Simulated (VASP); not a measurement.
# BaLu (Pm-3m) in VASP: single point with r2SCAN

Aim: the single point of BaLu with r2SCAN.

Program: VASP 6.6.1. These are calculated values, not measurements. Logs are shortened: lines on timing, memory, paths and dates and some standing lists are left out, and cuts for length are marked.

### Step 1. The cell of the first run

It takes space group Pm-3m (No. 221, cubic). Conventional cell: a = 3.982 Å, b = 3.982 Å, c = 3.982 Å, α = 90.00°, β = 90.00°, γ = 90.00°. Within 4.5 Å of Lu (site symmetry m-3m) lie 8 Ba at 3.45 Å and 6 Lu at 3.98 Å. Within 4.5 Å of Ba (site symmetry m-3m) lie 8 Lu at 3.45 Å and 6 Ba at 3.98 Å.

### Step 2. Single point, r2SCAN

File POSCAR:

```
BaLu
1.0
    3.9823280000      0.0000000000      0.0000000000
    0.0000000000      3.9823280000      0.0000000000
    0.0000000000      0.0000000000      3.9823280000
Lu Ba
1 1
Direct
    0.0000000000      0.0000000000      0.0000000000
    0.5000000000      0.5000000000      0.5000000000
```

File INCAR.step1:

```
SYSTEM = BaLu
PREC = Accurate
ENCUT = 660
ISMEAR = -1
SIGMA = 0.1
LREAL = .False.
LASPH = .True.
NELM = 120
NBANDS = 24
GGA = PE
ALGO = Normal
EDIFF = 1E-5
LWAVE = .True.
LCHARG = .False.
GGA_COMPAT = .False.
```

File INCAR.step2:

```
SYSTEM = BaLu
PREC = Accurate
ENCUT = 660
EDIFF = 1E-6
ISMEAR = -1
SIGMA = 0.1
LREAL = .False.
LASPH = .True.
NELM = 120
ALGO = Normal
ISIF = 2
LWAVE = .False.
LCHARG = .False.
METAGGA = R2SCAN
LMIXTAU = .True.
NBANDS = 24
ISTART = 1
GGA_COMPAT = .False.
```

File KPOINTS:

```
Automatic mesh
0
Gamma
  9 9 9
  0 0 0
```

Potentials or basis: VASP PAW PBE potentials, release 64 (Lu, Ba_sv).

Command:

```sh
cat potpaw_PBE.64/Lu/POTCAR potpaw_PBE.64/Ba_sv/POTCAR > POTCAR
cp INCAR.step1 INCAR
mpirun -np 1 vasp_std > vasp.out
cp INCAR.step2 INCAR
mpirun -np 1 vasp_std > vasp.out
```

OUTCAR:

```text
SYSTEM = BaLu
   PREC = Accurate
   ENCUT = 660
   EDIFF = 1E-6
   ISMEAR = -1
   LREAL = .False.
   LASPH = .True.
   NELM = 120
   ISIF = 2
   METAGGA = R2SCAN
   ISTART = 1

 ion  position               nearest neighbor table
   1  0.000  0.000  0.000-   2 3.45   2 3.45   2 3.45   2 3.45   2 3.45   2 3.45   2 3.45   2 3.45

   2  0.500  0.500  0.500-   1 3.45   1 3.45   1 3.45   1 3.45   1 3.45   1 3.45   1 3.45   1 3.45

  LATTYP: Found a simple cubic cell.
 ALAT       =     3.9823280000

  Lattice vectors:

 A1 = (   3.9823280000,   0.0000000000,   0.0000000000)
 A2 = (   0.0000000000,   3.9823280000,   0.0000000000)
 A3 = (   0.0000000000,   0.0000000000,   3.9823280000)

Analysis of symmetry for initial positions (statically):
=====================================================================
 Subroutine PRICEL returns:
 Original cell was already a primitive cell.

 Routine SETGRP: Setting up the symmetry group for a
 simple cubic supercell.

 Subroutine GETGRP returns: Found 48 space group operations
 (whereof 48 operations were pure point group operations)
 out of a pool of 48 trial point group operations.

The static configuration has the point symmetry O_h .

Analysis of symmetry for dynamics (positions and initial velocities):
=====================================================================
 Subroutine PRICEL returns:
 Original cell was already a primitive cell.

 Routine SETGRP: Setting up the symmetry group for a
 simple cubic supercell.

 Subroutine GETGRP returns: Found 48 space group operations
 (whereof 48 operations were pure point group operations)
 out of a pool of 48 trial point group operations.

The dynamic configuration has the point symmetry O_h .

 Subroutine INISYM returns: Found 48 space group operations
 (whereof 48 operations are pure point group operations),
 and found     1 'primitive' translations

----------------------------------------------------------------------------------------

                                     Primitive cell

  volume of cell :      63.1555

  direct lattice vectors                    reciprocal lattice vectors
     3.982328000  0.000000000  0.000000000     0.251109401  0.000000000  0.000000000
     0.000000000  3.982328000  0.000000000     0.000000000  0.251109401  0.000000000
     0.000000000  0.000000000  3.982328000     0.000000000  0.000000000  0.251109401

  length of vectors
     3.982328000  3.982328000  3.982328000     0.251109401  0.251109401  0.251109401

  position of ions in fractional coordinates (direct lattice)
     0.000000000  0.000000000  0.000000000
     0.500000000  0.500000000  0.500000000

  ion indices of the primitive-cell ions
   primitive index   ion index
                 1           1
                 2           2

----------------------------------------------------------------------------------------

 KPOINTS: Automatic mesh

Automatic generation of k-mesh.
 Grid dimensions read from file:
 generate k-points for:    9    9    9

 Generating k-lattice:

  Cartesian coordinates                     Fractional coordinates (reciprocal lattice)
     0.027901045  0.000000000  0.000000000     0.111111111  0.000000000  0.000000000
     0.000000000  0.027901045  0.000000000     0.000000000  0.111111111  0.000000000
     0.000000000  0.000000000  0.027901045     0.000000000  0.000000000  0.111111111

  Length of vectors
     0.027901045  0.027901045  0.027901045

  Shift w.r.t. Gamma in fractional coordinates (k-lattice)
     0.000000000  0.000000000  0.000000000

 Subroutine IBZKPT returns following result:
 ===========================================

 Found     35 irreducible k-points:

 Following reciprocal coordinates:
            Coordinates               Weight
  0.000000  0.000000  0.000000      1.000000
  0.111111  0.000000  0.000000      6.000000
  0.222222  0.000000  0.000000      6.000000
  0.333333  0.000000  0.000000      6.000000
  0.444444  0.000000  0.000000      6.000000
  0.111111  0.111111  0.000000     12.000000
[... 16 lines left out ...]
  0.333333  0.333333  0.111111     24.000000
  0.444444  0.333333  0.111111     48.000000
 [... further k-points ...]
   k-points           NKPTS =     35   k-points in BZ     NKDIM =     35   number of bands    NBANDS=     24
   number of dos      NEDOS =    301   number of ions     NIONS =      2
   total plane-waves  NPLWV =  46656
   dimension x,y,z NGX =    36 NGY =   36 NGZ =   36
   dimension x,y,z NGXF=    72 NGYF=   72 NGZF=   72
   ions per type =               1   1
   NGX,Y,Z   is equivalent  to a cutoff of  15.03, 15.03, 15.03 a.u.
   NGXF,Y,Z  is equivalent  to a cutoff of  30.06, 30.06, 30.06 a.u.
 SYSTEM =  BaLu
   PREC   = accura    normal or accurate (medium, high low for compatibility)
   ISTART =      1    job   : 0-new  1-cont  2-samecut
   ICHARG =      0    charge: 1-file 2-atom 10-const
   ISPIN  =      1    spin polarized calculation?
   LNONCOLLINEAR =      F non collinear calculations
   LSORBIT =      F    spin-orbit coupling
   LASPH  =      T    aspherical Exc in radial PAW
   ENCUT  =  660.0 eV  48.51 Ry    6.96 a.u.   8.34  8.34  8.34*2*pi/ulx,y,z
   NELM   =    120;   NELMIN=  2; NELMDL=  0     # of ELM steps
   EDIFF  = 0.1E-05   stopping-criterion for ELM
   LREAL  =      F    real-space projection
   EDIFFG = 0.1E-04   stopping-criterion for IOM
   NSW    =      0    number of steps for IOM
   IBRION =     -1    ionic relax: 0-MD 1-quasi-New 2-CG
   NFREE  =      0    steps in history (QN), initial steepest desc. (CG)
   ISIF   =      2    stress and relaxation
   ISYM   =      2    0-nonsym 1-usesym 2-fastsym
   POTIM  = 0.5000    time-step for ionic-motion
   TEBEG  =    0.0;   TEEND  =   0.0 temperature during run
   PSTRESS=    0.0 pullay stress
   NELECT =      35.0000    total number of electrons
   NUPDOWN=      -1.0000    fix difference up-down
   EMIN   =  10.00;   EMAX   =-10.00  energy-range for DOS
   EFERMI =   0.00;   METHOD = LEGACY
   ISMEAR =    -1;   SIGMA  =   0.10  broadening in eV -4-tet -1-fermi 0-gaus
   EFERMI_NEDOS =   21; number of points for ismear=-14 and -15
   IALGO  =     38    algorithm
   IMIX   =      4    mixing-type and parameters
     AMIX     =   0.40;   BMIX     =  1.00
     AMIX_MAG =   1.60;   BMIX_MAG =  1.00
  volume/ion in A,a.u.               =      31.58       213.10
  Fermi-wavevector in a.u.,A,eV,Ry     =   1.344705  2.541125 24.602499  1.808233
  Thomas-Fermi vector in A             =   2.472677
   LORBIT       =      0    0 simple, 1 ext, 2 COOP (PROOUT), +10 PAW based schemes
   METAGGA = R2SCAN    functional components
   LHFCALC =     F    Hartree Fock is set to
   AEXX    =    0.0000 exact exchange contribution
   IVDW    =     0    specifies the selected vdW correction
   LEPSILON=     F    determine dielectric tensor
   LRPA    =     F    only Hartree local field effects (RPA)
 non-spin polarized calculation
  energy-cutoff  :      660.00
  volume of cell :       63.16
 maximum number of plane-waves:      2469
 NGX is ok and might be reduce to    36

 number of electron      34.9999999 magnetization

 Free energy of the ion-electron system (eV)
  ---------------------------------------------------
  ext. energy  EPLUGINS =         0.00000000
  ---------------------------------------------------
  free energy    TOTEN  =       -63.21411882 eV

  energy without entropy =      -63.12922110  energy(sigma->0) =      -63.17166996

 E-fermi :   3.3833     XC(G=0): -10.8743

 val. band max:        3.3213970205   @ k =   0.3333   0.2222   0.2222
 cond. band min:       3.3989487604   @ k =   0.4444   0.4444   0.2222
 fundamental gap:      0.0775517399
 Fermi energy:         3.3832778778

 k-point     1 :       0.0000    0.0000    0.0000
  band No.  band energies     occupation
      1     -55.0712      2.00000
      2     -25.2581      2.00000
      3     -25.0614      2.00000
      4     -25.0614      2.00000
      5     -25.0614      2.00000
      6      -9.8754      2.00000
[... 16 lines left out ...]
     23       8.2847      0.00000
     24      10.8504      0.00000

 k-point     2 :       0.1111    0.0000    0.0000
  band No.  band energies     occupation
      1     -55.0711      2.00000
      2     -25.2967      2.00000
      3     -25.0605      2.00000
      4     -25.0605      2.00000
      5     -25.0207      2.00000
      6     -10.0021      2.00000
[... 16 lines left out ...]
     23       8.4372      0.00000
     24       9.5085      0.00000

 k-point     3 :       0.2222    0.0000    0.0000
  band No.  band energies     occupation
      1     -55.0706      2.00000
      2     -25.3644      2.00000
      3     -25.0583      2.00000
      4     -25.0583      2.00000
      5     -24.9474      2.00000
      6     -10.3025      2.00000
[... 16 lines left out ...]
     23       8.1854      0.00000
     24       8.1854      0.00000

 k-point     4 :       0.3333    0.0000    0.0000
  band No.  band energies     occupation
      1     -55.0701      2.00000
      2     -25.4216      2.00000
      3     -25.0558      2.00000
      4     -25.0558      2.00000
      5     -24.8833      2.00000
      6     -10.6149      2.00000
[... 16 lines left out ...]
     23       7.1353      0.00000
     24       7.1353      0.00000

 k-point     5 :       0.4444    0.0000    0.0000
  band No.  band energies     occupation
      1     -55.0698      2.00000
      2     -25.4534      2.00000
      3     -25.0542      2.00000
      4     -25.0542      2.00000
      5     -24.8468      2.00000
      6     -10.8052      2.00000
[... 451 lines left out ...]
 k-point    22 :       0.4444    0.2222    0.1111
  band No.  band energies     occupation
      1     -55.0690      2.00000
      2     -25.3563      2.00000
      3     -25.0840      2.00000
      4     -25.0601      2.00000
      5     -24.9125      2.00000
      6     -10.6808      2.00000
[... 16 lines left out ...]
     23       7.2584      0.00000
     24       8.0061      0.00000

 k-point    23 :       0.3333    0.3333    0.1111
  band No.  band energies     occupation
      1     -55.0689      2.00000
      2     -25.3046      2.00000
      3     -25.1084      2.00000
      4     -25.0601      2.00000
      5     -24.9425      2.00000
      6     -10.4764      2.00000
[... 16 lines left out ...]
     23       8.2443      0.00000
     24       8.5826      0.00000

 k-point    24 :       0.4444    0.3333    0.1111
  band No.  band energies     occupation
      1     -55.0686      2.00000
      2     -25.2745      2.00000
      3     -25.1084      2.00000
      4     -25.0579      2.00000
      5     -24.9743      2.00000
      6     -10.6017      2.00000
[... 16 lines left out ...]
     23       8.1632      0.00000
     24       8.3597      0.00000

 [... further k-points ...]

------------------------ aborting loop because EDIFF is reached ----------------------------------------

  FORCE on cell =-STRESS in cart. coord.  units (eV):
  Direction    XX          YY          ZZ          XY          YZ          ZX
  --------------------------------------------------------------------------------------
  -------------------------------------------------------------------------------------
  Total        3.3548941      3.3548941      3.3548941     -0.0000000     -0.0000000      0.0000000
  in kB       85.1095540     85.1095540     85.1095540     -0.0000000     -0.0000000      0.0000000
  external PRESSURE =      85.1095540 kB  Pullay stress =       0.0000000 kB

 VOLUME and BASIS-vectors are now :
 -----------------------------------------------------------------------------
  energy-cutoff  :      660.00
  volume of cell :       63.16
      direct lattice vectors                 reciprocal lattice vectors
     3.982328000  0.000000000  0.000000000     0.251109401  0.000000000  0.000000000
     0.000000000  3.982328000  0.000000000     0.000000000  0.251109401  0.000000000
     0.000000000  0.000000000  3.982328000     0.000000000  0.000000000  0.251109401

 POSITION                                       TOTAL-FORCE (eV/Angst)
 -----------------------------------------------------------------------------------
      0.00000      0.00000      0.00000         0.000000      0.000000      0.000000
      1.99116      1.99116      1.99116         0.000000      0.000000      0.000000
 -----------------------------------------------------------------------------------
    total drift:                                0.000000      0.000000     -0.000000

  FREE ENERGIE OF THE ION-ELECTRON SYSTEM (eV)
  ---------------------------------------------------
  free  energy   TOTEN  =       -63.2141188177 eV

  energy  without entropy=      -63.1292211018  energy(sigma->0) =      -63.17166996
```

Run time: 3.7 min. Hardware: 1 thread of Intel Xeon Platinum 8259CL at 2.50GHz (Skylake/Cascade Lake), shared host; peak memory 0.28 GiB.

Results:

```
Free energy            : -63.2141 eV
Pressure               : 8.5 GPa
Band gap on the k mesh : zero (an odd number of electrons rules out a gap without spin polarisation)
```

Levels at points of the mesh, in eV from the Fermi level:
```
           k point  band 14  band 15  band 16  band 17  band 18  band 19  band 20  band 21  band 22  band 23
(0.00, 0.00, 0.00)    -5.65    -5.65    -4.46    -1.80    -1.80     2.49     2.49     2.49     4.90     4.90
```

Caveat: the cell stands under pressure; the PAW data sets were made with another functional, which shifts forces and pressure a little; spin-orbit coupling is left out, which moves the levels of the heavy elements.

The gap in the log of VASP goes by the Fermi energy; the results here count the filled bands.